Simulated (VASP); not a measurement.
# Sn (Im-3m) in VASP: single point with PBEsol

Aim: the single point of Sn with PBEsol.

All numbers are computed with VASP 6.6.1; they aren't measurements. Logs are shortened: lines on timing, memory, paths and dates and some standing lists are left out, and cuts for length are marked.

**1. The cell of the first run**

The structure is cubic, space group Im-3m (No. 229). The conventional cell has a = 3.789 Å, b = 3.789 Å, c = 3.789 Å, α = 90.00°, β = 90.00°, γ = 90.00°. Within 4.3 Å of Sn (site symmetry m-3m) lie 14 Sn at 3.28 to 3.79 Å.

This isn't the form of Sn at room conditions, which is tetragonal (white tin).

**2. Single point, PBEsol, non-collinear spin, zero start, spin-orbit coupling**

INCAR

```
PREC = Accurate
ENCUT = 500
EDIFF = 1E-6
ISMEAR = 1
SIGMA = 0.1
LREAL = False
LASPH = True
NELM = 200
ALGO = Normal
ISIF = 2
LWAVE = False
LCHARG = False
MAGMOM = 0 0 0
LORBIT = 11
LSORBIT = True
GGA_COMPAT = False
LORBMOM = True
GGA = PS
NBANDS = 25
```

KPOINTS

```
regular mesh
0
Gamma
  8 8 8
```

POSCAR

```
Sn
1.0
   -1.8946500000      1.8946500000      1.8946500000
    1.8946500000     -1.8946500000      1.8946500000
    1.8946500000      1.8946500000     -1.8946500000
Sn
1
Direct
    0.0000000000      0.0000000000      0.0000000000
```

Potentials or basis: VASP PAW PBE potentials, release 64 (Sn_d).

The run is started by

```bash
> cat potpaw_PBE.64/Sn_d/POTCAR > POTCAR
> mpirun -np 1 vasp_ncl > vasp.out
```

OUTCAR:

```text
PREC = Accurate
   ENCUT = 500
   EDIFF = 1E-6
   ISMEAR = 1
   LREAL = False
   LASPH = True
   NELM = 200
   ISIF = 2
   LORBIT = 11
   LSORBIT = True
   GGA = PS

 ion  position               nearest neighbor table
   1  0.000  0.000  0.000-

  LATTYP: Found a body centered cubic cell.
 ALAT       =     3.7893000000

  Lattice vectors:

 A1 = (  -1.8946500000,   1.8946500000,   1.8946500000)
 A2 = (   1.8946500000,  -1.8946500000,   1.8946500000)
 A3 = (   1.8946500000,   1.8946500000,  -1.8946500000)

Analysis of symmetry for initial positions (statically):
=====================================================================
 Subroutine PRICEL returns:
 Original cell was already a primitive cell.

 Routine SETGRP: Setting up the symmetry group for a
 body centered cubic supercell.

 Subroutine GETGRP returns: Found 48 space group operations
 (whereof 48 operations were pure point group operations)
 out of a pool of 48 trial point group operations.

The static configuration has the point symmetry O_h .

Analysis of symmetry for dynamics (positions and initial velocities):
=====================================================================
 Subroutine PRICEL returns:
 Original cell was already a primitive cell.

 Routine SETGRP: Setting up the symmetry group for a
 body centered cubic supercell.

 Subroutine GETGRP returns: Found 48 space group operations
 (whereof 48 operations were pure point group operations)
 out of a pool of 48 trial point group operations.

The dynamic configuration has the point symmetry O_h .

Analysis of structural, dynamic, and magnetic symmetry:
=====================================================================
 Subroutine PRICEL returns:
 Original cell was already a primitive cell.

 Routine SETGRP: Setting up the symmetry group for a
 body centered cubic supercell.

 Subroutine GETGRP returns: Found 48 space group operations
 (whereof 48 operations were pure point group operations)
 out of a pool of 48 trial point group operations.

The overall configuration has the point symmetry O_h .

 Subroutine INISYM returns: Found 48 space group operations
 (whereof 48 operations are pure point group operations),
 and found     1 'primitive' translations

----------------------------------------------------------------------------------------

                                     Primitive cell

  volume of cell :      27.2049

  direct lattice vectors                    reciprocal lattice vectors
    -1.894650000  1.894650000  1.894650000     0.000000000  0.263900984  0.263900984
     1.894650000 -1.894650000  1.894650000     0.263900984  0.000000000  0.263900984
     1.894650000  1.894650000 -1.894650000     0.263900984  0.263900984  0.000000000

  length of vectors
     3.281630063  3.281630063  3.281630063     0.373212351  0.373212351  0.373212351

  position of ions in fractional coordinates (direct lattice)
     0.000000000  0.000000000  0.000000000

  ion indices of the primitive-cell ions
   primitive index   ion index
                 1           1

----------------------------------------------------------------------------------------

 KPOINTS: regular mesh

Automatic generation of k-mesh.
 Grid dimensions read from file:
 generate k-points for:    8    8    8

 Generating k-lattice:

  Cartesian coordinates                     Fractional coordinates (reciprocal lattice)
     0.000000000  0.032987623  0.032987623     0.125000000  0.000000000  0.000000000
     0.032987623  0.000000000  0.032987623     0.000000000  0.125000000  0.000000000
     0.032987623  0.032987623  0.000000000     0.000000000  0.000000000  0.125000000

  Length of vectors
     0.046651544  0.046651544  0.046651544

  Shift w.r.t. Gamma in fractional coordinates (k-lattice)
     0.000000000  0.000000000  0.000000000

 Subroutine IBZKPT returns following result:
 ===========================================

 Found     29 irreducible k-points:

 Following reciprocal coordinates:
            Coordinates               Weight
  0.000000  0.000000  0.000000      1.000000
  0.125000  0.000000  0.000000     12.000000
  0.250000  0.000000  0.000000     12.000000
  0.375000  0.000000  0.000000     12.000000
  0.500000  0.000000  0.000000      6.000000
  0.125000  0.125000  0.000000     24.000000
[... 16 lines left out ...]
 -0.250000  0.250000  0.250000      6.000000
 -0.375000  0.375000  0.250000     24.000000
 [... further k-points ...]
   k-points           NKPTS =     29   k-points in BZ     NKDIM =     29   number of bands    NBANDS=     25
   number of dos      NEDOS =    301   number of ions     NIONS =      1
   total plane-waves  NPLWV =  13824
   dimension x,y,z NGX =    24 NGY =   24 NGZ =   24
   dimension x,y,z NGXF=    48 NGYF=   48 NGZF=   48
   ions per type =               1
   NGX,Y,Z   is equivalent  to a cutoff of  12.16, 12.16, 12.16 a.u.
   NGXF,Y,Z  is equivalent  to a cutoff of  24.32, 24.32, 24.32 a.u.
 SYSTEM =  unknown system
   PREC   = accura    normal or accurate (medium, high low for compatibility)
   ISTART =      0    job   : 0-new  1-cont  2-samecut
   ICHARG =      2    charge: 1-file 2-atom 10-const
   ISPIN  =      1    spin polarized calculation?
   LNONCOLLINEAR =      T non collinear calculations
   LSORBIT =      T    spin-orbit coupling
   LASPH  =      T    aspherical Exc in radial PAW
   ENCUT  =  500.0 eV  36.75 Ry    6.06 a.u.   5.98  5.98  5.98*2*pi/ulx,y,z
   NELM   =    200;   NELMIN=  2; NELMDL= -5     # of ELM steps
   EDIFF  = 0.1E-05   stopping-criterion for ELM
   LREAL  =      F    real-space projection
   EDIFFG = 0.1E-04   stopping-criterion for IOM
   NSW    =      0    number of steps for IOM
   IBRION =     -1    ionic relax: 0-MD 1-quasi-New 2-CG
   NFREE  =      0    steps in history (QN), initial steepest desc. (CG)
   ISIF   =      2    stress and relaxation
   ISYM   =      2    0-nonsym 1-usesym 2-fastsym
   POTIM  = 0.5000    time-step for ionic-motion
   TEBEG  =    0.0;   TEEND  =   0.0 temperature during run
   PSTRESS=    0.0 pullay stress
   NELECT =      14.0000    total number of electrons
   NUPDOWN=      -1.0000    fix difference up-down
   EMIN   =  10.00;   EMAX   =-10.00  energy-range for DOS
   EFERMI =   0.00;   METHOD = LEGACY
   ISMEAR =     1;   SIGMA  =   0.10  broadening in eV -4-tet -1-fermi 0-gaus
   EFERMI_NEDOS =   21; number of points for ismear=-14 and -15
   IALGO  =     38    algorithm
   IMIX   =      4    mixing-type and parameters
     AMIX     =   0.40;   BMIX     =  1.00
     AMIX_MAG =   1.60;   BMIX_MAG =  1.00
  volume/ion in A,a.u.               =      27.20       183.59
  Fermi-wavevector in a.u.,A,eV,Ry     =   1.311903  2.479138 23.416858  1.721090
  Thomas-Fermi vector in A             =   2.442333
   LORBIT       =     11    0 simple, 1 ext, 2 COOP (PROOUT), +10 PAW based schemes
   GGA     = PS    functional components
   LHFCALC =     F    Hartree Fock is set to
   AEXX    =    0.0000 exact exchange contribution
   IVDW    =     0    specifies the selected vdW correction
   LEPSILON=     F    determine dielectric tensor
   LRPA    =     F    only Hartree local field effects (RPA)
 Methfessel and Paxton  Order N= 1 SIGMA  =   0.10
  energy-cutoff  :      500.00
  volume of cell :       27.20
 maximum number of plane-waves:      1406
   NGX = 11   NGY = 11   NGZ = 11

 number of electron      14.0000000 magnetization       0.0000000      0.0000000      0.0000000

 number of electron      13.9999996 magnetization       0.0000000     -0.0000000      0.0000000

 number of electron      13.9999996 magnetization      -0.0000000      0.0000000     -0.0000000

 Free energy of the ion-electron system (eV)
  ---------------------------------------------------
  ext. energy  EPLUGINS =         0.00000000
  ---------------------------------------------------
  free energy    TOTEN  =        -4.25952515 eV

  energy without entropy =       -4.25730340  energy(sigma->0) =       -4.25878456

 E-fermi :   7.7976     XC(G=0): -10.4991

 val. band max:        7.7843100251   @ k =  -0.2500   0.3750   0.1250
 cond. band min:       7.8109178570   @ k =   0.5000   0.5000   0.3750
 fundamental gap:      0.0266078319
 Fermi energy:         7.7976103511

 k-point     1 :       0.0000    0.0000    0.0000
  band No.  band energies     occupation
      1     -14.0794      1.00000
      2     -14.0794      1.00000
      3     -14.0794      1.00000
      4     -14.0794      1.00000
      5     -13.1031      1.00000
      6     -13.1031      1.00000
[... 17 lines left out ...]
     24      20.0376      0.00000
     25      20.6408      0.00000

 k-point     2 :       0.1250    0.0000    0.0000
  band No.  band energies     occupation
      1     -14.0777      1.00000
      2     -14.0777      1.00000
      3     -14.0695      1.00000
      4     -14.0695      1.00000
      5     -13.0910      1.00000
      6     -13.0910      1.00000
[... 17 lines left out ...]
     24      19.6665      0.00000
     25      21.5084      0.00000

 k-point     3 :       0.2500    0.0000    0.0000
  band No.  band energies     occupation
      1     -14.0746      1.00000
      2     -14.0746      1.00000
      3     -14.0484      1.00000
      4     -14.0484      1.00000
      5     -13.0676      1.00000
      6     -13.0676      1.00000
[... 552 lines left out ...]
 k-point    23 :      -0.2500    0.2500    0.2500
  band No.  band energies     occupation
      1     -14.0502      1.00000
      2     -14.0502      1.00000
      3     -14.0395      1.00000
      4     -14.0395      1.00000
      5     -13.0259      1.00000
      6     -13.0259      1.00000
[... 17 lines left out ...]
     24      21.8420      0.00000
     25      22.1432      0.00000

 k-point    24 :      -0.3750    0.3750    0.2500
  band No.  band energies     occupation
      1     -14.0457      1.00000
      2     -14.0457      1.00000
      3     -14.0286      1.00000
      4     -14.0286      1.00000
      5     -13.0393      1.00000
      6     -13.0393      1.00000
[... 17 lines left out ...]
     24      21.1550      0.00000
     25      21.8484      0.00000

 [... further k-points ...]

------------------------ aborting loop because EDIFF is reached ----------------------------------------

  FORCE on cell =-STRESS in cart. coord.  units (eV):
  Direction    XX          YY          ZZ          XY          YZ          ZX
  --------------------------------------------------------------------------------------
  -------------------------------------------------------------------------------------
  Total       -0.2651096     -0.2651096     -0.2651096     -0.0000000     -0.0000000     -0.0000000
  in kB      -15.6130956    -15.6130956    -15.6130956     -0.0000000     -0.0000000     -0.0000000
  external PRESSURE =     -15.6130956 kB  Pullay stress =       0.0000000 kB

 VOLUME and BASIS-vectors are now :
 -----------------------------------------------------------------------------
  energy-cutoff  :      500.00
  volume of cell :       27.20
      direct lattice vectors                 reciprocal lattice vectors
    -1.894650000  1.894650000  1.894650000     0.000000000  0.263900984  0.263900984
     1.894650000 -1.894650000  1.894650000     0.263900984  0.000000000  0.263900984
     1.894650000  1.894650000 -1.894650000     0.263900984  0.263900984  0.000000000

 POSITION                                       TOTAL-FORCE (eV/Angst)
 -----------------------------------------------------------------------------------
      0.00000      0.00000      0.00000         0.000000      0.000000     -0.000000
 -----------------------------------------------------------------------------------
    total drift:                               -0.000000      0.000000      0.000000

  FREE ENERGIE OF THE ION-ELECTRON SYSTEM (eV)
  ---------------------------------------------------
  free  energy   TOTEN  =        -4.2595251457 eV

  energy  without entropy=       -4.2573033985  energy(sigma->0) =       -4.25878456

 orbital moment (x)

 # of ion     p       d       tot
 ----------------------------------------
  1         0.000   0.000   0.000
 ----------------------------------------
            0.000   0.000   0.000

 orbital moment (y)

 # of ion     p       d       tot
 ----------------------------------------
  1         0.000  -0.000  -0.000
 ----------------------------------------
            0.000  -0.000  -0.000

 orbital moment (z)

 # of ion     p       d       tot
 ----------------------------------------
  1         0.000   0.000   0.000
 ----------------------------------------
            0.000   0.000   0.000

 Spin-Orbit-Coupling matrix elements

 Ion:    1  E_soc:     -0.1096720
 l=   1
     0.0000000    -0.0120961    -0.0120961
    -0.0120961     0.0000000    -0.0120961
    -0.0120961    -0.0120961     0.0000000
 l=   2
     0.0000000    -0.0012334     0.0000000    -0.0012334    -0.0049491
    -0.0012334     0.0000000    -0.0037118    -0.0012334    -0.0012373
     0.0000000    -0.0037118     0.0000000    -0.0037118     0.0000000
    -0.0012334    -0.0012334    -0.0037118     0.0000000    -0.0012373
    -0.0049491    -0.0012373     0.0000000    -0.0012373     0.0000000
 l=   3
     0.0000000     0.0000000     0.0000000     0.0000000     0.0000000     0.0000000     0.0000000
     0.0000000     0.0000000     0.0000000     0.0000000     0.0000000     0.0000000     0.0000000
     0.0000000     0.0000000     0.0000000     0.0000000     0.0000000     0.0000000     0.0000000
     0.0000000     0.0000000     0.0000000     0.0000000     0.0000000     0.0000000     0.0000000
     0.0000000     0.0000000     0.0000000     0.0000000     0.0000000     0.0000000     0.0000000
     0.0000000     0.0000000     0.0000000     0.0000000     0.0000000     0.0000000     0.0000000
     0.0000000     0.0000000     0.0000000     0.0000000     0.0000000     0.0000000     0.0000000

 total charge

# of ion       s       p       d       tot
------------------------------------------
    1        1.291   0.886   9.974  12.150

 magnetization (x)

# of ion       s       p       d       tot
------------------------------------------
    1       -0.000   0.000  -0.000  -0.000

 magnetization (y)

# of ion       s       p       d       tot
------------------------------------------
    1        0.000   0.000  -0.000   0.000

 magnetization (z)

# of ion       s       p       d       tot
------------------------------------------
    1       -0.000   0.000   0.000  -0.000
```

Run time: 24 s. Hardware: 1 thread of Intel Xeon 8481C, shared host; peak memory 0.2 GiB.

Results:

```
Free energy                                           : -4.2595 eV
Pressure                                              : -1.6 GPa
Net moment                                            : 0.00 μB per cell
Valence electrons inside the program's atomic spheres : Sn 12.15
```

Moments on the atoms (μB; x, y, z):
```
Sn  0.00 0.00 0.00
```

Caveat: the PAW data sets were made with another functional, which shifts forces and pressure a little.
